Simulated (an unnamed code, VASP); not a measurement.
## PbS in VASP and in the unnamed code

Contents of POSCAR:

```
PbS
1.0
    0.0000000000      2.9872326701      2.9872326701
    2.9872326701      0.0000000000      2.9872326701
    2.9872326701      2.9872326701      0.0000000000
Pb S
1 1
Direct
    0.0000000000      0.0000000000      0.0000000000
    0.5000000000      0.5000000000      0.5000000000
```

INCAR.step1

```
SYSTEM = PbS
  PREC = Accurate
  ENCUT = 520
  EDIFF = 1E-5
  ISMEAR = 0
  SIGMA = 0.01
  LREAL = .FALSE.
  LASPH = .TRUE.
  NELM = 60
  ALGO = Normal
  ISIF = 2
  LWAVE = .TRUE.
  LCHARG = .FALSE.
  GGA = PE
  NBANDS = 17
```

File INCAR.step2:

```
SYSTEM = PbS
  PREC = Accurate
  ENCUT = 520
  EDIFF = 1E-6
  ISMEAR = 0
  SIGMA = 0.01
  LREAL = .FALSE.
  LASPH = .TRUE.
  NELM = 60
  ALGO = Normal
  ISIF = 2
  LWAVE = .FALSE.
  LCHARG = .FALSE.
  GGA = PE
  LHFCALC = .TRUE.
  AEXX = 0.25
  PRECFOCK = Normal
  ISTART = 1
  NBANDS = 17
```

KPOINTS

```
Automatic mesh
0
G
  6 6 6
  0 0 0
```

Input for the unnamed code:

```yaml
crystal:
  lattice:
    - [0.0, 2.9872326701, 2.9872326701]
    - [2.9872326701, 0.0, 2.9872326701]
    - [2.9872326701, 2.9872326701, 0.0]
  atoms:
    - { symbol: Pb, position: [0.0, 0.0, 0.0] }
    - { symbol: S, position: [0.5, 0.5, 0.5] }
kpoints:
  mp_grid: { grid: [6, 6, 6] }
  band_path:
    path:
      - [0.0, 0.0, 0.0]
      - [0.5, 0.0, 0.5]
      - [0.625, 0.25, 0.625]
      - [0.375, 0.375, 0.75]
      - [0.5, 0.5, 0.5]
      - [0.5, 0.25, 0.75]
      - [0.0, 0.0, 0.5]
    npoints: 1
hamiltonian:
  xc: pbe0
scf:
  occupations: { method: fixed }
  n_extra_bands: 4
output:
  forces: true
  stress: true
  eigenvalues: true
```

Alike in both runs: task single point; functional PBE0; k mesh 6 × 6 × 6; no spin polarisation.

|  | VASP | unnamed code |
| --- | --- | --- |
| version | VASP 6.6.1 | unnamed code |
| potentials or method | VASP PAW PBE potentials, release 64 (Pb_d, S) | plane waves, PAW |
| plane-wave cutoff (eV) | 520 | 420 |
| occupations | gaussian, width 0.01 eV | fixed |
| valence electrons in the cell | 20 | 20 |

```tsv
	VASP	unnamed code	unnamed code less VASP
gap on the k mesh at the Fermi level (eV)	1.49	1.45	-0.037
pressure (GPa)	-0.3	-0.1	+0.16
```

The unnamed code's warnings: stress exchange threshold loose, stress scf threshold loose.

Spin-orbit coupling is off throughout.

How long it took:

|  | VASP | unnamed code |
| --- | --- | --- |
| wall time | not given | 49 s |
| run on | 1 core | 2 threads |
| processor | virtual AMD Turin | Arm Neoverse V2 |
| launch command | `mpirun -np 1 vasp_std > vasp.out` | `dft run input.yaml --threads 2 --pin off --max-ram 2211MiB --backend cpu --events-out ev --progress --plain --runs-dir out` |

Each time is that of a single run on a host shared with other jobs, which can slow it. A run may also have computed things that aren't shown. The unnamed code was a development build.
